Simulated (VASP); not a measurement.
# GaMo59S119 (a cell with a defect) in VASP: notebook, part 2 of 2

VASP 6.6.1. Earlier steps stand in the parts before.

## Step 3: Single point, PBE

Input file INCAR:

```
SYSTEM = GaMo59S119
PREC = Accurate ; ENCUT = 400
EDIFF = 1E-6 ; ISMEAR = -1
SIGMA = 0.01 ; LREAL = Auto
LASPH = .True. ; NELM = 120
ALGO = Normal ; ISIF = 2
LWAVE = .False. ; LCHARG = .False.
GGA = PE ; NBANDS = 872
NELECT = 1552.0 ; GGA_COMPAT = .False.
LUSENCCL = .False.
```

Input file KPOINTS:

```
Automatic mesh
0
Gamma
  1 1 1
  0 0 0
```

Input file POSCAR:

```
GaMo59S119
1.0
   15.6116446600      0.0000001400      0.0000000000
   -0.0000001500     16.2240970400      0.0000000000
    0.0000000000      0.0000000000     12.0827026900
Mo S Ga
59 119 1
Direct
   -0.0002689638      0.2223190598      0.2506872906
    0.0998697474      0.0558346627      0.2507779987
   -0.0003784984      0.1116017117      0.7506989316
    0.0995897021      0.2782447599      0.7507013317
    0.0011699013      0.5564346033      0.2505145643
    0.0990734219      0.3891660639      0.2504042413
[... 171 lines left out ...]
    0.9012047384      0.9453697692      0.1201429049
    0.6398346425      0.5336242066      0.2499893507
```

Potentials or basis: VASP PAW PBE potentials, release 64 (Mo_sv, S, Ga_d).

Launch:

```bash
$ cat potpaw_PBE.64/Mo_sv/POTCAR potpaw_PBE.64/S/POTCAR potpaw_PBE.64/Ga_d/POTCAR > POTCAR
$ mpirun -np 1 vasp_gam > vasp.out
```

Run time: 5 min. Hardware: 1 × NVIDIA H100 80GB with 1 thread of AMD EPYC 7R13 (Zen 3), shared host; peak memory 2.5 GiB.

The run converged. Its results:

- Free energy: -1292.5623 eV
- Largest force: 0.628 eV/Å

Levels at points of the mesh, in eV from the Fermi level:
| k point | band 772 | band 773 | band 774 | band 775 | band 776 | band 777 | band 778 | band 779 | band 780 | band 781 |
| --- | --- | --- | --- | --- | --- | --- | --- | --- | --- | --- |
| (0.00, 0.00, 0.00) | -0.69 | -0.64 | -0.34 | -0.30 | -0.06 | 0.06 | 0.54 | 0.82 | 0.90 | 0.92 |

Caveat: the k points lie up to 0.52 Å⁻¹ apart; the cell carries a net charge on a neutralising background, which shifts energy and pressure; the cell is charged against a uniform background, so pressure and absolute levels hang on convention.

## Step 4: Single point, PBE

Input file INCAR:

```
SYSTEM = GaMo59S119
PREC = Accurate
ENCUT = 400
EDIFF = 1E-6
ISMEAR = -1
SIGMA = 0.01
LREAL = Auto
LASPH = .True.
NELM = 120
ALGO = Normal
ISIF = 2
LWAVE = .False.
LCHARG = .True.
GGA = PE
LELF = .True.
LVHAR = .True.
NELECT = 1552.0
NBANDS = 872
GGA_COMPAT = .False.
LUSENCCL = .False.
```

KPOINTS is that of step 3.

Input file POSCAR:

```
GaMo59S119
1.0
   15.6116446600      0.0000001400      0.0000000000
   -0.0000001500     16.2240970400      0.0000000000
    0.0000000000      0.0000000000     12.0827026900
Mo S Ga
59 119 1
Direct
   -0.0002087523      0.2223562267      0.2507457212
    0.0999983693      0.0558535235      0.2509280480
   -0.0003477522      0.1115956713      0.7509532621
    0.0996242277      0.2782419863      0.7509588072
    0.0010836836      0.5563187262      0.2501743259
    0.0993210576      0.3892975967      0.2501546283
[... 171 lines left out ...]
    0.9010015567      0.9451455965      0.1204449896
    0.6322971920      0.5378139622      0.2516602517
```

Potentials or basis: VASP PAW PBE potentials, release 64 (Mo_sv, S, Ga_d).

Launch:

```bash
$ cat potpaw_PBE.64/Mo_sv/POTCAR potpaw_PBE.64/S/POTCAR potpaw_PBE.64/Ga_d/POTCAR > POTCAR
$ mpirun -np 1 vasp_gam > vasp.out
```

OUTCAR:

```text
SYSTEM = GaMo59S119
   PREC = Accurate
   ENCUT = 400
   EDIFF = 1E-6
   ISMEAR = -1
   LREAL = Auto
   LASPH = .True.
   NELM = 120
   ISIF = 2
   GGA = PE
   NELECT = 1552.0

 ion  position               nearest neighbor table
   1  1.000  0.222  0.251-  67 2.39  66 2.39  63 2.39  62 2.39 158 2.39 162 2.39  13 3.11  48 3.11
                            49 3.12   2 3.12   6 3.12  53 3.12
   2  0.100  0.056  0.251-  90 2.39  86 2.39  83 2.39  66 2.39  62 2.39  79 2.39   9 3.11  14 3.11
                            13 3.11  49 3.11   1 3.12  21 3.12
   3  1.000  0.112  0.751- 160 2.39  64 2.39 156 2.39  60 2.39  65 2.39  61 2.39  59 3.12   4 3.12
                            15 3.12  50 3.12  12 3.12  51 3.12
   4  0.100  0.278  0.751-  88 2.39  64 2.39  60 2.39  73 2.39  84 2.39  69 2.39   3 3.12  16 3.12
                            19 3.12   7 3.12  15 3.12  51 3.12
   5  0.001  0.556  0.250- 166 2.39  75 2.39  71 2.39 170 2.39  74 2.40  70 2.40  52 3.06  17 3.10
                             6 3.11  10 3.12  57 3.13  53 3.14
   6  0.099  0.389  0.250-  94 2.39  98 2.39  74 2.39  70 2.39  67 2.39  63 2.39  18 3.11  53 3.11
                             5 3.11   1 3.12  13 3.13  17 3.13
   7  1.000  0.445  0.751-  72 2.39  73 2.39  68 2.39  69 2.39 164 2.39 168 2.39   8 3.12  51 3.12
                            55 3.12   4 3.12  19 3.12  54 3.12
[... 1257 lines left out ...]
    788       9.1634      0.00000
 [bands above 788 left out]

------------------------ aborting loop because EDIFF is reached ----------------------------------------

  FORCE on cell =-STRESS in cart. coord.  units (eV):
  Direction    XX          YY          ZZ          XY          YZ          ZX
  --------------------------------------------------------------------------------------
  -------------------------------------------------------------------------------------
  Total      125.1026541    127.5353133     70.1217791      1.7712910     -0.2450883      0.3863415
  in kB       65.4943481     66.7679056     36.7104938      0.9273149     -0.1283098      0.2022594
  external PRESSURE =      56.3242492 kB  Pullay stress =       0.0000000 kB

 VOLUME and BASIS-vectors are now :
 -----------------------------------------------------------------------------
  energy-cutoff  :      400.00
  volume of cell :     3060.37
      direct lattice vectors                 reciprocal lattice vectors
    15.611644660  0.000000140  0.000000000     0.064054750  0.000000001 -0.000000000
    -0.000000150 16.224097040  0.000000000    -0.000000001  0.061636712  0.000000000
     0.000000000  0.000000000 12.082702690     0.000000000 -0.000000000  0.082762940

 POSITION                                       TOTAL-FORCE (eV/Angst)
 -----------------------------------------------------------------------------------
     15.60839      3.60753      3.02969        -0.000757      0.000712     -0.004536
      1.56114      0.90617      3.03189         0.001677      0.001614     -0.002749
     15.60622      1.81054      9.07355         0.000617     -0.000397     -0.002756
      1.55530      4.51423      9.07361         0.000982      0.000024     -0.002150
      0.01692      9.02577      3.02278        -0.002205     -0.005792     -0.008186
      1.55057      6.31600      3.02254         0.003113      0.003863     -0.007281
[... 171 lines left out ...]
     14.06612     15.33413      1.45530        -0.002595     -0.002716      0.011524
      9.87120      8.72555      3.04074        -0.117887      0.071771      0.018953
 -----------------------------------------------------------------------------------
    total drift:                                0.008213     -0.018278     -0.006444

  FREE ENERGIE OF THE ION-ELECTRON SYSTEM (eV)
  ---------------------------------------------------
  free  energy   TOTEN  =     -1292.8797168532 eV

  energy  without entropy=    -1292.8795570515  energy(sigma->0) =    -1292.87963695
```

stdout:

```text
Offloading initialized ...    1 GPUs detected
 POSCAR found type information on POSCAR MoS Ga
 POSCAR found :  3 types and     179 ions
 scaLAPACK will be used selectively (only on CPU)
 LDA part: xc-table for (Slater+PW92), standard interpolation
 POSCAR, INCAR and KPOINTS ok, starting setup
 FFT: planning ... GRIDC
 FFT: planning ... GRID_SOFT
 FFT: planning ... GRID
 WAVECAR not read
 entering main loop
 the old and the new charge density differ
 old charge density:  1553.00000 new 1552.00003
    0.195E+02
```

It took 7.1 min on 1 × NVIDIA H100 80GB with 1 thread of AMD EPYC 7R13 (Zen 3), shared host; peak memory 2.5 GiB.

What came out:

| Item | Value |
| --- | --- |
| Free energy | -1292.8797 eV |
| Largest force | 0.484 eV/Å |

Caveat: the k points lie up to 0.52 Å⁻¹ apart; the cell carries a net charge on a neutralising background, which shifts energy and pressure; the cell is charged against a uniform background, so pressure and absolute levels hang on convention.
